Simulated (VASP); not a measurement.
# Zn (P6/mmm) in VASP: a series of runs

Zn is run at these levels: PBE; tasks: single point.

All numbers are computed with VASP 6.6.1; they aren't measurements. Logs are shortened: lines on timing, memory, paths and dates and some standing lists are left out, and cuts for length are marked.

### 1 The cell of the first run

Symmetry: P6/mmm, No. 191, hexagonal system. The conventional cell has a = 2.572 Å, b = 2.572 Å, c = 3.074 Å, α = 90.00°, β = 90.00°, γ = 120.00°. Zn (site symmetry 6/mmm) has 8 Zn at 2.57 to 3.07 Å within 3.4 Å.

This isn't the form of Zn at room conditions, which is hcp.

### 2 Single point, PBE

Contents of INCAR:

```
PREC = Accurate
ENCUT = 500
EDIFF = 1E-6
ISMEAR = -1
SIGMA = 0.1
LREAL = False
LASPH = True
NELM = 120
ALGO = Normal
ISIF = 2
LWAVE = False
LCHARG = False
GGA = PE
NBANDS = 12
GGA_COMPAT = False
```

Contents of KPOINTS:

```
Automatic mesh
0
Gamma
  16 16 15
```

Contents of POSCAR:

```
Zn
1.0
    2.5724053643      0.0000000000      0.0000000000
   -1.2862026822      2.2277683944      0.0000000000
    0.0000000000      0.0000000000      3.0735114047
Zn
1
Direct
    0.0000000000      0.0000000000      0.0000000000
```

Potentials or basis: VASP PAW PBE potentials, release 64 (Zn).

Started as:

```
$ cat potpaw_PBE.64/Zn/POTCAR > POTCAR
$ mpirun -np 1 vasp_std > vasp.out
```

OUTCAR:

```text
PREC = Accurate
   ENCUT = 500
   EDIFF = 1E-6
   ISMEAR = -1
   LREAL = False
   LASPH = True
   NELM = 120
   ISIF = 2
   GGA = PE

 ion  position               nearest neighbor table
   1  0.000  0.000  0.000-

  LATTYP: Found a hexagonal cell.
 ALAT       =     2.5724053643
 C/A-ratio  =     1.1948005736

  Lattice vectors:

 A1 = (   2.5724053643,   0.0000000000,   0.0000000000)
 A2 = (  -1.2862026822,   2.2277683944,   0.0000000000)
 A3 = (   0.0000000000,   0.0000000000,   3.0735114047)

Analysis of symmetry for initial positions (statically):
=====================================================================
 Subroutine PRICEL returns:
 Original cell was already a primitive cell.

 Routine SETGRP: Setting up the symmetry group for a
 hexagonal supercell.

 Subroutine GETGRP returns: Found 24 space group operations
 (whereof 24 operations were pure point group operations)
 out of a pool of 24 trial point group operations.

The static configuration has the point symmetry D_6h.

Analysis of symmetry for dynamics (positions and initial velocities):
=====================================================================
 Subroutine PRICEL returns:
 Original cell was already a primitive cell.

 Routine SETGRP: Setting up the symmetry group for a
 hexagonal supercell.

 Subroutine GETGRP returns: Found 24 space group operations
 (whereof 24 operations were pure point group operations)
 out of a pool of 24 trial point group operations.

The dynamic configuration has the point symmetry D_6h.

 Subroutine INISYM returns: Found 24 space group operations
 (whereof 24 operations are pure point group operations),
 and found     1 'primitive' translations

----------------------------------------------------------------------------------------

                                     Primitive cell

  volume of cell :      17.6134

  direct lattice vectors                    reciprocal lattice vectors
     2.572405364  0.000000000  0.000000000     0.388741220  0.224439848  0.000000000
    -1.286202682  2.227768394  0.000000000     0.000000000  0.448879696  0.000000000
     0.000000000  0.000000000  3.073511405     0.000000000  0.000000000  0.325360758

  length of vectors
     2.572405364  2.572405364  3.073511405     0.448879696  0.448879696  0.325360758
[... 82 lines left out ...]
   NSW    =      0    number of steps for IOM
   IBRION =     -1    ionic relax: 0-MD 1-quasi-New 2-CG
   NFREE  =      0    steps in history (QN), initial steepest desc. (CG)
   ISIF   =      2    stress and relaxation
   ISYM   =      2    0-nonsym 1-usesym 2-fastsym
   POTIM  = 0.5000    time-step for ionic-motion
   TEBEG  =    0.0;   TEEND  =   0.0 temperature during run
   PSTRESS=    0.0 pullay stress
   NELECT =      12.0000    total number of electrons
   NUPDOWN=      -1.0000    fix difference up-down
   EMIN   =  10.00;   EMAX   =-10.00  energy-range for DOS
   EFERMI =   0.00;   METHOD = LEGACY
   ISMEAR =    -1;   SIGMA  =   0.10  broadening in eV -4-tet -1-fermi 0-gaus
   EFERMI_NEDOS =   21; number of points for ismear=-14 and -15
   IALGO  =     38    algorithm
   IMIX   =      4    mixing-type and parameters
     AMIX     =   0.40;   BMIX     =  1.00
     AMIX_MAG =   1.60;   BMIX_MAG =  1.00
  volume/ion in A,a.u.               =      17.61       118.86
  Fermi-wavevector in a.u.,A,eV,Ry     =   1.440524  2.722196 28.233576  2.075109
  Thomas-Fermi vector in A             =   2.559258
   LORBIT       =      0    0 simple, 1 ext, 2 COOP (PROOUT), +10 PAW based schemes
   GGA     = PE    functional components
   LHFCALC =     F    Hartree Fock is set to
   AEXX    =    0.0000 exact exchange contribution
   IVDW    =     0    specifies the selected vdW correction
   LEPSILON=     F    determine dielectric tensor
   LRPA    =     F    only Hartree local field effects (RPA)
 non-spin polarized calculation
  energy-cutoff  :      500.00
  volume of cell :       17.61
 maximum number of plane-waves:       456
 NGX is ok and might be reduce to    20

 number of electron      11.9999998 magnetization

 Free energy of the ion-electron system (eV)
  ---------------------------------------------------
  ext. energy  EPLUGINS =         0.00000000
  ---------------------------------------------------
  free energy    TOTEN  =        -1.00310468 eV

  energy without entropy =       -0.99455458  energy(sigma->0) =       -0.99882963

 E-fermi :   2.0802     XC(G=0): -10.6765

 val. band max:        2.0645747538   @ k =   0.5000   0.0000   0.4000
 cond. band min:       2.1240084878   @ k =   0.5000   0.0000   0.1333
 fundamental gap:      0.0594337340
 Fermi energy:         2.0802281983

 k-point     1 :       0.0000    0.0000    0.0000
  band No.  band energies     occupation
      1      -7.4976      2.00000
      2      -5.8114      2.00000
      3      -5.4993      2.00000
      4      -5.4993      2.00000
      5      -4.9025      2.00000
      6      -4.9025      2.00000
      7       8.1032      0.00000
      8      12.0826      0.00000
      9      22.3192      0.00000
     10      22.3192      0.00000
     11      23.1843      0.00000
     12      25.1669      0.00000
[... 331 lines left out ...]
 k-point    24 :       0.2500    0.1875    0.0000
  band No.  band energies     occupation
      1      -5.8649      2.00000
      2      -5.5145      2.00000
      3      -5.4229      2.00000
      4      -5.1738      2.00000
      5      -5.0983      2.00000
      6      -2.2924      2.00000
      7       7.5904      0.00000
      8       9.5121      0.00000
      9      13.1469      0.00000
     10      15.7645      0.00000
     11      23.5272      0.00000
     12      24.4823      0.00000

 [... further k-points ...]

------------------------ aborting loop because EDIFF is reached ----------------------------------------

  FORCE on cell =-STRESS in cart. coord.  units (eV):
  Direction    XX          YY          ZZ          XY          YZ          ZX
  --------------------------------------------------------------------------------------
  -------------------------------------------------------------------------------------
  Total        0.0451253      0.0451253      0.0040686     -0.0000000      0.0000000      0.0000000
  in kB        4.1047459      4.1047459      0.3700941     -0.0000000      0.0000000      0.0000000
  external PRESSURE =       2.8598620 kB  Pullay stress =       0.0000000 kB

 VOLUME and BASIS-vectors are now :
 -----------------------------------------------------------------------------
  energy-cutoff  :      500.00
  volume of cell :       17.61
      direct lattice vectors                 reciprocal lattice vectors
     2.572405364  0.000000000  0.000000000     0.388741220  0.224439848  0.000000000
    -1.286202682  2.227768394  0.000000000     0.000000000  0.448879696  0.000000000
     0.000000000  0.000000000  3.073511405     0.000000000  0.000000000  0.325360758

 POSITION                                       TOTAL-FORCE (eV/Angst)
 -----------------------------------------------------------------------------------
      0.00000      0.00000      0.00000        -0.000000      0.000000      0.000000
 -----------------------------------------------------------------------------------
    total drift:                                0.000000      0.000000      0.000000

  FREE ENERGIE OF THE ION-ELECTRON SYSTEM (eV)
  ---------------------------------------------------
  free  energy   TOTEN  =        -1.0031046783 eV

  energy  without entropy=       -0.9945545780  energy(sigma->0) =       -0.99882963
```

It took 38 s on 1 thread of Intel Xeon 8481C, shared host; peak memory 0.16 GiB.

What came out:

```yaml
Free_energy: -1.0031 eV
Pressure: 0.3 GPa
Band_gap_on_the_k_mesh: zero (bands 6 and 7 overlap by 6.14 eV)
```

### 3 Single point, PBE (15.50 Å³/atom)

This run uses another cell than the first one, of 15.50 Å³/atom.

Contents of INCAR:

```
SYSTEM = Zn
  PREC = Accurate
  ENCUT = 500
  EDIFF = 1E-6
  ISMEAR = -1
  SIGMA = 0.1
  LREAL = .FALSE.
  LASPH = .TRUE.
  NELM = 120
  ALGO = Normal
  ISIF = 2
  LWAVE = .FALSE.
  LCHARG = .FALSE.
  GGA = PE
  NBANDS = 12
  GGA_COMPAT = .FALSE.
```

Contents of KPOINTS:

```
regular mesh
0
G
  16 16 15
  0 0 0
```

Contents of POSCAR:

```
Zn
1.0
    2.5409161145      0.0000000000      0.0000000000
   -1.2704580573      2.2004979041      0.0000000000
    0.0000000000      0.0000000000      2.7721431896
Zn
1
Direct
    0.0000000000      0.0000000000      0.0000000000
```

Potentials or basis: VASP PAW PBE potentials, release 64 (Zn).

Started as:

```
$ cat potpaw_PBE.64/Zn/POTCAR > POTCAR
$ mpirun -np 1 vasp_std > vasp.out
```

Wall time 19 s (1 thread of Intel Xeon 8481C, shared host); peak memory 0.16 GiB.

The run converged. Its results:

```
Free energy            : -0.9610 eV
Pressure               : 7.4 GPa
Band gap on the k mesh : zero (bands 6 and 7 overlap by 6.86 eV)
```

Stress tensor (GPa, compression positive):
```
7.51 0.00 0.00
0.00 7.51 0.00
0.00 0.00 7.12
```

Levels at points of the mesh, in eV from the Fermi level:
| k point | band 3 | band 4 | band 5 | band 6 | band 7 | band 8 | band 9 | band 10 |
| --- | --- | --- | --- | --- | --- | --- | --- | --- |
| (0.00, 0.00, 0.00) | -7.81 | -7.81 | -7.11 | -7.11 | 8.69 | 12.83 | 20.15 | 20.15 |
| (0.50, 0.00, 0.00) | -7.76 | -7.24 | -6.84 | -2.59 | -0.60 | 12.40 | 16.09 | 16.20 |

Caveat: the cell stands under pressure.

The gap in the log of VASP goes by the Fermi energy; the results here count the filled bands.